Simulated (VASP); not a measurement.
Crystal: HfO2.

```
CELL_PARAMETERS angstrom
3.61685 0.00000 0.00000
1.80843 3.13228 0.00000
1.80843 1.04409 2.95315
ATOMIC_POSITIONS crystal
Hf 0.00000 0.00000 0.00000
O 0.25000 0.25000 0.25000
O 0.75000 0.75000 0.75000
```

```yaml
Program: VASP 6.6.1
Task: relaxation of cell and atoms
Functional: PBE
Potentials_or_basis: VASP PAW PBE potentials, release 64 (Hf_pv, O)
Cutoff: 600 eV
k_mesh: 6 × 6 × 6
Occupations: gaussian, width 0.02 eV
Spin: no spin polarisation
```

At the start: pressure -6.2 GPa; volume 11.15 Å³/atom.

Task: How do energy, volume and symmetry change on relaxing?

Result: Over 3 steps the energy falls by 5.7 meV/atom and the volume is 10.87 Å³/atom (-2.6 %); space group Fm-3m (No. 225, to 0.1 Å) before and after.

Step by step:
```
step  energy change (eV)  largest force (eV/Å)  pressure (GPa)  volume (Å³)
   1              0.0000                0.0000           -6.24        33.46
   2              0.0194                0.0000           10.19        31.40
   3             -0.0172                0.0000           -0.05        32.60
```

Final structure:
```cif
data_structure
_symmetry_space_group_name_H-M 'P 1'
_symmetry_Int_Tables_number 1
_cell_length_a 3.5857
_cell_length_b 3.5857
_cell_length_c 3.5857
_cell_angle_alpha 60.000
_cell_angle_beta 60.000
_cell_angle_gamma 60.000
_cell_volume 32.60
loop_
_atom_site_label
_atom_site_type_symbol
_atom_site_fract_x
_atom_site_fract_y
_atom_site_fract_z
_atom_site_occupancy
Hf1 Hf 0.00000 0.00000 0.00000 1
O1 O 0.25000 0.25000 0.25000 1
O2 O 0.75000 0.75000 0.75000 1
```

Time and hardware: the PBE cell relaxation behind this (3 atoms in its input) needed 19 s on one MPI rank of Intel Xeon 6975P-C (Granite Rapids). Command: `mpirun -np 1 vasp_std > vasp.out`. The host was shared with other jobs.
